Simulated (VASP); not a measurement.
# GaN (I-4m2) in VASP: further runs

Runs on GaN. Level: PBEsol. Tasks: single point.

All numbers are computed with VASP 6.6.1; they aren't measurements. Logs are shortened: lines on timing, memory, paths and dates and some standing lists are left out, and cuts for length are marked.

## Step 1: The cell of the first run

The structure is tetragonal, space group I-4m2 (No. 119). Conventional cell: a = 3.149 Å, b = 3.149 Å, c = 4.547 Å, α = 90.00°, β = 90.00°, γ = 90.00°. Within 2.6 Å of Ga (site symmetry -4m2) lie 4 N at 1.94 Å. Within 2.6 Å of N (site symmetry -4m2) lie 4 Ga at 1.94 Å.

## Step 2: Single point, PBEsol, non-collinear spin, zero start, spin-orbit coupling

The input, INCAR:

```
SYSTEM = GaN
  ALGO = Normal
  EDIFF = 1E-6
  ENCUT = 600
  GGA = PS
  GGA_COMPAT = .FALSE.
  ISIF = 2
  ISMEAR = 0
  LASPH = .TRUE.
  LCHARG = .FALSE.
  LNONCOLLINEAR = .TRUE.
  LORBIT = 11
  LORBMOM = .TRUE.
  LREAL = .FALSE.
  LSORBIT = .TRUE.
  LWAVE = .FALSE.
  MAGMOM = 0 0 0 0 0 0
  NBANDS = 30
  NELM = 200
  PREC = Accurate
  SIGMA = 0.01
```

The input, KPOINTS:

```
k-points
0
G
  10 10 10
  0 0 0
```

The input, POSCAR:

```
GaN
1.0
    0.0000000000      2.2266594371      2.2732819608
    2.2266594371      0.0000000000      2.2732819608
    2.2266594371      2.2266594371      0.0000000000
Ga N
1 1
Direct
    0.0000000000      0.0000000000      0.0000000000
    0.2500000000      0.2500000000      0.2500000000
```

Potentials or basis: VASP PAW PBE potentials, release 64 (Ga_d, N).

Started as:

```console
cat potpaw_PBE.64/Ga_d/POTCAR potpaw_PBE.64/N/POTCAR > POTCAR
mpirun -np 1 vasp_ncl > vasp.out
```

OUTCAR:

```text
SYSTEM = GaN
   EDIFF = 1E-6
   ENCUT = 600
   GGA = PS
   ISIF = 2
   ISMEAR = 0
   LASPH = .TRUE.
   LNONCOLLINEAR = .TRUE.
   LORBIT = 11
   LREAL = .FALSE.
   LSORBIT = .TRUE.
   NELM = 200
   PREC = Accurate

 ion  position               nearest neighbor table
   1  0.000  0.000  0.000-   2 1.94   2 1.94   2 1.94   2 1.94
   2  0.250  0.250  0.250-   1 1.94   1 1.94   1 1.94   1 1.94

  LATTYP: Found a body centered tetragonal cell.
 ALAT       =     3.1489719747
 C/A-ratio  =     1.4438248286

  Lattice vectors:

 A1 = (  -2.2266594371,   0.0000000000,   2.2732819608)
 A2 = (   2.2266594371,   0.0000000000,   2.2732819608)
 A3 = (   0.0000000000,   2.2266594371,  -2.2732819608)

Analysis of symmetry for initial positions (statically):
=====================================================================
 Subroutine PRICEL returns:
 Original cell was already a primitive cell.

 Routine SETGRP: Setting up the symmetry group for a
 body centered tetragonal supercell.

 Subroutine GETGRP returns: Found  8 space group operations
 (whereof  8 operations were pure point group operations)
 out of a pool of 16 trial point group operations.

The static configuration has the point symmetry D_2d.

Analysis of symmetry for dynamics (positions and initial velocities):
=====================================================================
 Subroutine PRICEL returns:
 Original cell was already a primitive cell.

 Routine SETGRP: Setting up the symmetry group for a
 body centered tetragonal supercell.

 Subroutine GETGRP returns: Found  8 space group operations
 (whereof  8 operations were pure point group operations)
 out of a pool of 16 trial point group operations.

The dynamic configuration has the point symmetry D_2d.

Analysis of structural, dynamic, and magnetic symmetry:
=====================================================================
 Subroutine PRICEL returns:
 Original cell was already a primitive cell.

 Routine SETGRP: Setting up the symmetry group for a
 body centered tetragonal supercell.

 Subroutine GETGRP returns: Found  8 space group operations
 (whereof  8 operations were pure point group operations)
 out of a pool of 16 trial point group operations.

The overall configuration has the point symmetry D_2d.

 Subroutine INISYM returns: Found  8 space group operations
 (whereof  8 operations are pure point group operations),
 and found     1 'primitive' translations

----------------------------------------------------------------------------------------
[... 972 lines left out ...]
    total drift:                                0.000000      0.000000      0.000001

  FREE ENERGIE OF THE ION-ELECTRON SYSTEM (eV)
  ---------------------------------------------------
  free  energy   TOTEN  =       -13.1262466395 eV

  energy  without entropy=      -13.1262466395  energy(sigma->0) =      -13.12624664

 orbital moment (x)

 # of ion     p       d       tot
 ----------------------------------------
  1         0.000   0.000   0.000
  2         0.000   0.000   0.000
 ----------------------------------------
            0.000   0.000   0.000

 orbital moment (y)

 # of ion     p       d       tot
 ----------------------------------------
  1        -0.000  -0.000  -0.000
  2        -0.000   0.000  -0.000
 ----------------------------------------
           -0.000  -0.000  -0.000

 orbital moment (z)

 # of ion     p       d       tot
 ----------------------------------------
  1         0.000  -0.000   0.000
  2         0.000   0.000   0.000
 ----------------------------------------
            0.000  -0.000   0.000

 Spin-Orbit-Coupling matrix elements

 Ion:    1  E_soc:     -0.0109663
 l=   1
     0.0000000    -0.0009981    -0.0009939
    -0.0009981     0.0000000    -0.0009981
    -0.0009939    -0.0009981     0.0000000
 l=   2
     0.0000000    -0.0001734     0.0000000    -0.0001734    -0.0006583
    -0.0001734     0.0000000    -0.0004928    -0.0001736    -0.0001643
     0.0000000    -0.0004928     0.0000000    -0.0004928     0.0000000
    -0.0001734    -0.0001736    -0.0004928     0.0000000    -0.0001643
    -0.0006583    -0.0001643     0.0000000    -0.0001643     0.0000000
 l=   3
     0.0000000     0.0000000     0.0000000     0.0000000     0.0000000     0.0000000     0.0000000
     0.0000000     0.0000000     0.0000000     0.0000000     0.0000000     0.0000000     0.0000000
     0.0000000     0.0000000     0.0000000     0.0000000     0.0000000     0.0000000     0.0000000
     0.0000000     0.0000000     0.0000000     0.0000000     0.0000000     0.0000000     0.0000000
     0.0000000     0.0000000     0.0000000     0.0000000     0.0000000     0.0000000     0.0000000
     0.0000000     0.0000000     0.0000000     0.0000000     0.0000000     0.0000000     0.0000000
     0.0000000     0.0000000     0.0000000     0.0000000     0.0000000     0.0000000     0.0000000

 Ion:    2  E_soc:     -0.0000972
 l=   1
     0.0000000    -0.0000161    -0.0000164
    -0.0000161     0.0000000    -0.0000161
    -0.0000164    -0.0000161     0.0000000
 l=   2
     0.0000000     0.0000000     0.0000000     0.0000000     0.0000000
     0.0000000     0.0000000     0.0000000     0.0000000     0.0000000
     0.0000000     0.0000000     0.0000000     0.0000000     0.0000000
     0.0000000     0.0000000     0.0000000     0.0000000     0.0000000
     0.0000000     0.0000000     0.0000000     0.0000000     0.0000000
 l=   3
     0.0000000     0.0000000     0.0000000     0.0000000     0.0000000     0.0000000     0.0000000
     0.0000000     0.0000000     0.0000000     0.0000000     0.0000000     0.0000000     0.0000000
     0.0000000     0.0000000     0.0000000     0.0000000     0.0000000     0.0000000     0.0000000
     0.0000000     0.0000000     0.0000000     0.0000000     0.0000000     0.0000000     0.0000000
     0.0000000     0.0000000     0.0000000     0.0000000     0.0000000     0.0000000     0.0000000
     0.0000000     0.0000000     0.0000000     0.0000000     0.0000000     0.0000000     0.0000000
     0.0000000     0.0000000     0.0000000     0.0000000     0.0000000     0.0000000     0.0000000

 total charge

# of ion       s       p       d       tot
------------------------------------------
    1        0.794   0.922  10.188  11.905
    2        1.215   2.506   0.000   3.721
--------------------------------------------------
tot          2.009   3.429  10.188  15.625

 magnetization (x)

# of ion       s       p       d       tot
------------------------------------------
    1       -0.000   0.000   0.000  -0.000
    2        0.000   0.000   0.000   0.000
--------------------------------------------------
tot          0.000   0.000   0.000   0.000

 magnetization (y)

# of ion       s       p       d       tot
------------------------------------------
    1        0.000   0.000  -0.000   0.000
    2       -0.000  -0.000   0.000  -0.000
--------------------------------------------------
tot         -0.000  -0.000  -0.000  -0.000

 magnetization (z)

# of ion       s       p       d       tot
------------------------------------------
    1        0.000   0.000   0.000   0.000
    2        0.000  -0.000   0.000  -0.000
--------------------------------------------------
tot          0.000  -0.000   0.000   0.000
```

OSZICAR:

```text
N       E                     dE             d eps       ncg     rms          rms(c)
DAV:   1     0.150262268010E+03    0.15026E+03   -0.91996E+03 11548   0.240E+03
DAV:   2     0.608107753828E+01   -0.14418E+03   -0.13298E+03  9742   0.521E+02
DAV:   3    -0.142358455746E+02   -0.20317E+02   -0.19940E+02 10956   0.141E+02
DAV:   4    -0.149449740888E+02   -0.70913E+00   -0.70752E+00 10766   0.288E+01
DAV:   5    -0.149580376913E+02   -0.13064E-01   -0.13062E-01 11156   0.391E+00    0.724E+00
DAV:   6    -0.131311106255E+02    0.18269E+01   -0.31702E+00 15962   0.430E+01    0.232E+00
DAV:   7    -0.131469946105E+02   -0.15884E-01   -0.51526E-01 10194   0.728E+00    0.177E+00
DAV:   8    -0.131378478698E+02    0.91467E-02   -0.83568E-02 15164   0.406E+00    0.109E+00
DAV:   9    -0.131258740750E+02    0.11974E-01   -0.25091E-02 14788   0.352E+00    0.244E-01
DAV:  10    -0.131263047107E+02   -0.43064E-03   -0.29639E-03 11504   0.638E-01    0.156E-01
DAV:  11    -0.131262496909E+02    0.55020E-04   -0.23757E-04 13898   0.434E-01    0.632E-02
DAV:  12    -0.131262505004E+02   -0.80947E-06   -0.37933E-05 10426   0.578E-02    0.506E-02
DAV:  13    -0.131262468347E+02    0.36657E-05   -0.59188E-06 11060   0.314E-02    0.218E-02
DAV:  14    -0.131262466395E+02    0.19517E-06   -0.26497E-06 10202   0.201E-02
   1 F= -.13126247E+02 E0= -.13126247E+02  d E =-.915442-118  mag=     0.0000    -0.0000    -0.0000
```

Wall time 5.5 min (1 thread of Oxide Virtual Turin-like, shared host); peak memory 0.34 GiB.

Results:

| Quantity | Value |
| --- | --- |
| Free energy | -13.1262 eV |
| Pressure | 1.4 GPa |
| Net moment | 0.00 μB per cell |
| Valence electrons inside the program's atomic spheres | Ga 11.90; N 3.72 |

Moments on the atoms (μB; x, y, z):
```
Ga  0.00 0.00 0.00
N   0.00 0.00 0.00
```

Caveat: the PAW data sets were made with another functional, which shifts forces and pressure a little.

## Step 3: Single point, PBEsol, non-collinear spin, zero start, spin-orbit coupling

The input, INCAR:

```
PREC = Accurate
ENCUT = 600
EDIFF = 1E-6
ISMEAR = 0
SIGMA = 0.01
LREAL = F
LASPH = T
NELM = 200
ALGO = Normal
ISIF = 2
LWAVE = F
LCHARG = T
LNONCOLLINEAR = T
MAGMOM = 0 0 0 0 0 0
LORBIT = 11
LSORBIT = T
GGA_COMPAT = F
LORBMOM = T
GGA = PS
LVHAR = T
NBANDS = 30
```

The input, KPOINTS:

```
Automatic mesh
0
Gamma
  10 10 10
```

POSCAR is that of step 2.

Potentials or basis: VASP PAW PBE potentials, release 64 (Ga_d, N).

Started as:

```console
cat potpaw_PBE.64/Ga_d/POTCAR potpaw_PBE.64/N/POTCAR > POTCAR
mpirun -np 1 vasp_ncl > vasp.out
```

OUTCAR:

```text
PREC = Accurate
   ENCUT = 600
   EDIFF = 1E-6
   ISMEAR = 0
   LREAL = F
   LASPH = T
   NELM = 200
   ISIF = 2
   LNONCOLLINEAR = T
   LORBIT = 11
   LSORBIT = T
   GGA = PS

 ion  position               nearest neighbor table
   1  0.000  0.000  0.000-   2 1.94   2 1.94   2 1.94   2 1.94
   2  0.250  0.250  0.250-   1 1.94   1 1.94   1 1.94   1 1.94

  LATTYP: Found a body centered tetragonal cell.
 ALAT       =     3.1489719747
 C/A-ratio  =     1.4438248286

  Lattice vectors:

 A1 = (  -2.2266594371,   0.0000000000,   2.2732819608)
 A2 = (   2.2266594371,   0.0000000000,   2.2732819608)
 A3 = (   0.0000000000,   2.2266594371,  -2.2732819608)

Analysis of symmetry for initial positions (statically):
=====================================================================
 Subroutine PRICEL returns:
 Original cell was already a primitive cell.

 Routine SETGRP: Setting up the symmetry group for a
 body centered tetragonal supercell.

 Subroutine GETGRP returns: Found  8 space group operations
 (whereof  8 operations were pure point group operations)
 out of a pool of 16 trial point group operations.

The static configuration has the point symmetry D_2d.

Analysis of symmetry for dynamics (positions and initial velocities):
=====================================================================
 Subroutine PRICEL returns:
 Original cell was already a primitive cell.

 Routine SETGRP: Setting up the symmetry group for a
 body centered tetragonal supercell.

 Subroutine GETGRP returns: Found  8 space group operations
 (whereof  8 operations were pure point group operations)
 out of a pool of 16 trial point group operations.

The dynamic configuration has the point symmetry D_2d.

Analysis of structural, dynamic, and magnetic symmetry:
=====================================================================
 Subroutine PRICEL returns:
 Original cell was already a primitive cell.

 Routine SETGRP: Setting up the symmetry group for a
[... 1003 lines left out ...]

 # of ion     p       d       tot
 ----------------------------------------
  1        -0.000  -0.000  -0.000
  2        -0.000   0.000  -0.000
 ----------------------------------------
           -0.000  -0.000  -0.000

 orbital moment (z)

 # of ion     p       d       tot
 ----------------------------------------
  1         0.000  -0.000   0.000
  2         0.000   0.000   0.000
 ----------------------------------------
            0.000  -0.000   0.000

 Spin-Orbit-Coupling matrix elements

 Ion:    1  E_soc:     -0.0109663
 l=   1
     0.0000000    -0.0009981    -0.0009939
    -0.0009981     0.0000000    -0.0009981
    -0.0009939    -0.0009981     0.0000000
 l=   2
     0.0000000    -0.0001734     0.0000000    -0.0001734    -0.0006583
    -0.0001734     0.0000000    -0.0004928    -0.0001736    -0.0001643
     0.0000000    -0.0004928     0.0000000    -0.0004928     0.0000000
    -0.0001734    -0.0001736    -0.0004928     0.0000000    -0.0001643
    -0.0006583    -0.0001643     0.0000000    -0.0001643     0.0000000
 l=   3
     0.0000000     0.0000000     0.0000000     0.0000000     0.0000000     0.0000000     0.0000000
     0.0000000     0.0000000     0.0000000     0.0000000     0.0000000     0.0000000     0.0000000
     0.0000000     0.0000000     0.0000000     0.0000000     0.0000000     0.0000000     0.0000000
     0.0000000     0.0000000     0.0000000     0.0000000     0.0000000     0.0000000     0.0000000
     0.0000000     0.0000000     0.0000000     0.0000000     0.0000000     0.0000000     0.0000000
     0.0000000     0.0000000     0.0000000     0.0000000     0.0000000     0.0000000     0.0000000
     0.0000000     0.0000000     0.0000000     0.0000000     0.0000000     0.0000000     0.0000000

 Ion:    2  E_soc:     -0.0000972
 l=   1
     0.0000000    -0.0000161    -0.0000164
    -0.0000161     0.0000000    -0.0000161
    -0.0000164    -0.0000161     0.0000000
 l=   2
     0.0000000     0.0000000     0.0000000     0.0000000     0.0000000
     0.0000000     0.0000000     0.0000000     0.0000000     0.0000000
     0.0000000     0.0000000     0.0000000     0.0000000     0.0000000
     0.0000000     0.0000000     0.0000000     0.0000000     0.0000000
     0.0000000     0.0000000     0.0000000     0.0000000     0.0000000
 l=   3
     0.0000000     0.0000000     0.0000000     0.0000000     0.0000000     0.0000000     0.0000000
     0.0000000     0.0000000     0.0000000     0.0000000     0.0000000     0.0000000     0.0000000
     0.0000000     0.0000000     0.0000000     0.0000000     0.0000000     0.0000000     0.0000000
     0.0000000     0.0000000     0.0000000     0.0000000     0.0000000     0.0000000     0.0000000
     0.0000000     0.0000000     0.0000000     0.0000000     0.0000000     0.0000000     0.0000000
     0.0000000     0.0000000     0.0000000     0.0000000     0.0000000     0.0000000     0.0000000
     0.0000000     0.0000000     0.0000000     0.0000000     0.0000000     0.0000000     0.0000000

 total charge

# of ion       s       p       d       tot
------------------------------------------
    1        0.794   0.922  10.188  11.905
    2        1.215   2.506   0.000   3.721
--------------------------------------------------
tot          2.009   3.429  10.188  15.625

 magnetization (x)

# of ion       s       p       d       tot
------------------------------------------
    1       -0.000   0.000   0.000  -0.000
    2        0.000   0.000   0.000   0.000
--------------------------------------------------
tot          0.000   0.000   0.000   0.000

 magnetization (y)

# of ion       s       p       d       tot
------------------------------------------
    1        0.000   0.000  -0.000   0.000
    2       -0.000  -0.000   0.000  -0.000
--------------------------------------------------
tot         -0.000  -0.000  -0.000  -0.000

 magnetization (z)

# of ion       s       p       d       tot
------------------------------------------
    1        0.000   0.000   0.000   0.000
    2        0.000  -0.000   0.000  -0.000
--------------------------------------------------
tot          0.000  -0.000   0.000   0.000
```

It took 6.4 min on 1 thread of Oxide Virtual Turin-like, shared host; peak memory 0.34 GiB.

What came out:

```
Free energy                                           : -13.1262 eV
Pressure                                              : 1.4 GPa
Net moment                                            : 0.00 μB per cell
Valence electrons inside the program's atomic spheres : Ga 11.90; N 3.72
```

Stress tensor (GPa, compression positive):
```
 2.33  0.00  0.00
 0.00  2.33  0.00
 0.00  0.00 -0.36
```

Moments on the atoms (μB; x, y, z):
```
Ga  0.00 0.00 0.00
N   0.00 0.00 0.00
```

Caveat: the PAW data sets were made with another functional, which shifts forces and pressure a little.
